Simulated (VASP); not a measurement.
# C24N: single point with PBE+D3(BJ)

The system is C24N, a slab with vacuum.

```
C N
1.0
     5.03020    0.00000    0.00000
     0.00000    7.11378    0.00000
     0.00000    0.00000   24.39835
C N
48 2
Cartesian
  1.2575 3.5569 8.0000
  1.2575 0.0000 8.0000
  3.7726 3.5569 8.0000
  3.7726 0.0000 8.0000
  2.5151 4.4461 8.0000
  2.5151 0.8892 8.0000
  0.0000 4.4461 8.0000
  0.0000 0.8892 8.0000
  2.5151 5.3353 9.2575
  2.5151 1.7784 9.2575
  0.0000 5.3353 9.2575
  0.0000 1.7784 9.2575
  3.7726 6.2246 9.2575
  3.7726 2.6677 9.2575
  1.2575 6.2246 9.2575
  1.2575 2.6677 9.2575
  3.7726 0.0000 10.5151
  3.7726 3.5569 10.5151
  1.2575 0.0000 10.5151
  1.2575 3.5569 10.5151
  0.0000 0.8892 10.5151
  0.0000 4.4461 10.5151
  2.5151 0.8892 10.5151
  2.5151 4.4461 10.5151
  0.0000 1.7822 11.7664
  0.0000 5.3395 11.7661
  2.5151 1.7825 11.7660
  2.5151 5.3393 11.7661
  1.2575 2.6635 11.7661
  1.2575 6.2208 11.7664
  3.7727 2.6637 11.7661
  3.7726 6.2206 11.7660
  1.2575 3.5897 13.0627
  1.2575 0.0327 13.0634
  3.7726 3.5897 13.0628
  3.7727 0.0329 13.0635
  2.5151 4.4133 13.0627
  2.5150 0.8563 13.0634
  0.0001 4.4133 13.0628
  0.0001 0.8565 13.0634
  2.5152 5.4390 14.1283
  2.5148 1.8840 14.1267
  0.0004 5.4395 14.1279
  -0.0004 1.8829 14.1292
  3.7729 6.1191 14.1270
  3.7725 2.5639 14.1284
  1.2580 6.1201 14.1292
  1.2571 2.5636 14.1279
  2.5532 7.7452 17.2345
  3.5740 7.3299 17.2729
```

| Property | Result |
| --- | --- |
| Program | VASP 6.6.1 |
| Task | single point |
| Functional | PBE |
| Dispersion | D3(BJ) |
| Potentials or basis | VASP PAW PBE potentials, release 64 (C, N) |
| Cutoff | 520 eV |
| k mesh | 3 × 2 × 1 |
| Occupations | gaussian, width 0.05 eV |
| Spin | no spin polarisation |

| Quantity | Value |
| --- | --- |
| Largest force | 4.675 eV/Å |
| Band gap on the k mesh | zero (bands 101 and 102 overlap by 0.11 eV) |
| Dispersion energy per atom | -0.153 eV |

Forces on the atoms (eV/Å):
```
C   -0.001  4.565  0.994
C   -0.005  4.564  0.998
C    0.000  4.567  0.999
C   -0.005  4.563  0.997
C    0.000 -4.563  1.002
C    0.005 -4.559  1.000
C    0.001 -4.561  0.997
C    0.005 -4.560  1.000
C    0.001  1.018 -1.124
C   -0.001  1.023 -1.121
C   -0.002  1.021 -1.118
C    0.002  1.022 -1.119
C    0.001 -1.027 -1.123
C   -0.002 -1.022 -1.125
C   -0.002 -1.026 -1.122
C    0.001 -1.025 -1.120
C    0.000  0.480  0.106
C    0.001  0.476  0.107
C    0.000  0.478  0.107
C   -0.001  0.476  0.105
C    0.000 -0.476  0.107
C    0.001 -0.474  0.105
C    0.000 -0.479  0.107
C   -0.001 -0.474  0.107
C    0.000 -0.001  0.002
C    0.000 -0.003  0.003
C    0.000 -0.003  0.005
C    0.000 -0.003  0.005
C    0.000  0.006 -0.003
C    0.000  0.005 -0.003
C    0.000  0.005 -0.003
C    0.000  0.005 -0.002
C    0.000  0.005 -0.008
C    0.000  0.005 -0.010
C    0.000  0.005 -0.010
C    0.000  0.005 -0.012
C    0.000 -0.005 -0.018
C    0.000 -0.005 -0.016
C    0.000 -0.005 -0.018
C    0.000 -0.005 -0.015
C    0.000 -0.012  0.031
C   -0.001 -0.014  0.031
C    0.001 -0.011  0.030
C    0.000 -0.011  0.031
C   -0.001  0.005  0.028
C    0.001  0.006  0.029
C   -0.001  0.007  0.029
C    0.001  0.007  0.028
N   -1.598  0.652 -0.061
N    1.599 -0.650  0.059
```

Levels at points of the mesh, in eV from the Fermi level:
| k point | band 98 | band 99 | band 100 | band 101 | band 102 | band 103 | band 104 | band 105 |
| --- | --- | --- | --- | --- | --- | --- | --- | --- |
| (0.00, 0.00, 0.00) | -0.37 | -0.19 | -0.19 | -0.09 | -0.09 | 0.07 | 0.09 | 0.45 |
| (0.00, 0.50, 0.00) | -0.34 | -0.34 | -0.33 | -0.31 | 0.10 | 0.10 | 0.11 | 0.11 |

Wall time 28 min on 1 thread of Intel(R) Xeon(R) Platinum 8488C (Sapphire Rapids) (shared host), peak memory 0.92 GiB.

Caveat: the k points lie up to 0.44 Å⁻¹ apart; the standard files for N, O and F lose accuracy on very short bonds.
